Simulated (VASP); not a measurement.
Fe2O:

```
Fe O
1.0
     4.05757    0.00000    0.00000
     0.00000    4.05757    0.00000
     0.00000    0.00000    4.05757
Fe O
4 2
Direct
  0.25000 0.25000 0.25000
  0.25000 0.75000 0.75000
  0.75000 0.75000 0.25000
  0.75000 0.25000 0.75000
  0.00000 0.00000 0.00000
  0.50000 0.50000 0.50000
```

The cell was generated, and may not be a known phase.

* Program: VASP 6.6.1
* Task: relaxation of cell and atoms
* Functional: PBE
* Potentials or basis: VASP PAW PBE potentials, release 64 (Fe, O)
* Cutoff: 600 eV
* k mesh: 4 × 4 × 4
* Occupations: gaussian, width 0.1 eV
* Spin: collinear spin, ferromagnetic start
* Starting moments: [4.0, 4.0, 4.0, 4.0, 0.0, 0.0] μB

At the start: pressure 15.1 GPa; volume 11.13 Å³/atom.

Problem. Where does the relaxation end?

Solution. Over 3 steps the energy falls by 109.6 meV/atom and the volume is 13.05 Å³/atom (+17.2 %); space group Pn-3m (No. 224, to 0.1 Å) before and after; moment 11.90 μB per cell.

Step by step:
| step | energy change (eV) | largest force (eV/Å) | pressure (GPa) | volume (Å³) |
| --- | --- | --- | --- | --- |
| 1 | 0.0000 | 0.0000 | 15.14 | 66.80 |
| 2 | -0.6531 | 0.0000 | 1.55 | 77.50 |
| 3 | -0.6576 | 0.0000 | 0.24 | 78.31 |

Final structure:
```
CELL_PARAMETERS angstrom
4.27831 0.00000 0.00000
0.00000 4.27831 0.00000
0.00000 0.00000 4.27831
ATOMIC_POSITIONS crystal
Fe 0.25000 0.25000 0.25000
Fe 0.25000 0.75000 0.75000
Fe 0.75000 0.75000 0.25000
Fe 0.75000 0.25000 0.75000
O 0.00000 0.00000 0.00000
O 0.50000 0.50000 0.50000
```

Caveat: the k points lie up to 0.37 Å⁻¹ apart in the final cell; the volume moved by over 15 % at a fixed basis, so the end points are rough; the run started ferromagnetic, and an antiferromagnetic order may lie lower in energy.

Timing: the PBE cell relaxation behind this (6 atoms in its input) took 68 s on one MPI rank of Intel Xeon 6975P-C (Granite Rapids). Command: `mpirun -np 1 vasp_std > vasp.out`. The host was shared, so the time is rough.
